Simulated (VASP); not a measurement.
## TiAg (an interface model): single point with PBE

The system is TiAg (an interface model).

```xyz
8
Lattice="2.9362 0.0000 0.0000 -1.4681 2.5428 0.0000 0.0000 0.0000 29.0839" Properties=species:S:1:pos:R:3 pbc="T T T"
Ti    0.0000    1.6952    6.0000
Ti    1.4681    0.8476    8.1552
Ti    0.0000    1.6952   10.5857
Ti    1.4681    0.8476   12.8030
Ag    1.4681    0.8476   15.5071
Ag    0.0000    1.6952   17.9394
Ag   -1.4681    2.5428   20.3270
Ag    1.4681    0.8476   22.7160
```

```yaml
Program: VASP 6.6.1
Task: single point
Functional: PBE
Potentials_or_basis: VASP PAW PBE potentials, release 64 (Ti_sv, Ag)
Cutoff: 400 eV
k_mesh: 21 × 21 × 1
Occupations: methfessel-paxton, width 0.1 eV
Spin: no spin polarisation
Dipole_correction: yes
Further_INCAR_settings: ALGO = Normal; EDIFF = 1e-06; NBANDS = 56; NELMDL = -8
```

```
Largest force          : 0.035 eV/Å
Band gap on the k mesh : zero (bands 46 and 47 overlap by 0.86 eV)
```

Forces in eV/Å, atoms in the order of the input:
```
Ti   0.000  0.000  0.002
Ti   0.000  0.000  0.013
Ti   0.000  0.000 -0.002
Ti   0.000  0.000 -0.035
Ag   0.000  0.000  0.030
Ag   0.000  0.000 -0.008
Ag   0.000  0.000  0.002
Ag   0.000  0.000 -0.002
```

Levels at points of the mesh, in eV from the Fermi level:
```
           k point  band 44  band 45  band 46  band 47  band 48  band 49
(0.00, 0.00, 0.00)    -1.53    -0.26    -0.06     0.35     0.58     0.58
```

It took 33 min on 1 thread of Oxide Virtual Turin-like Processor, on a shared host, peak memory 0.41 GiB.
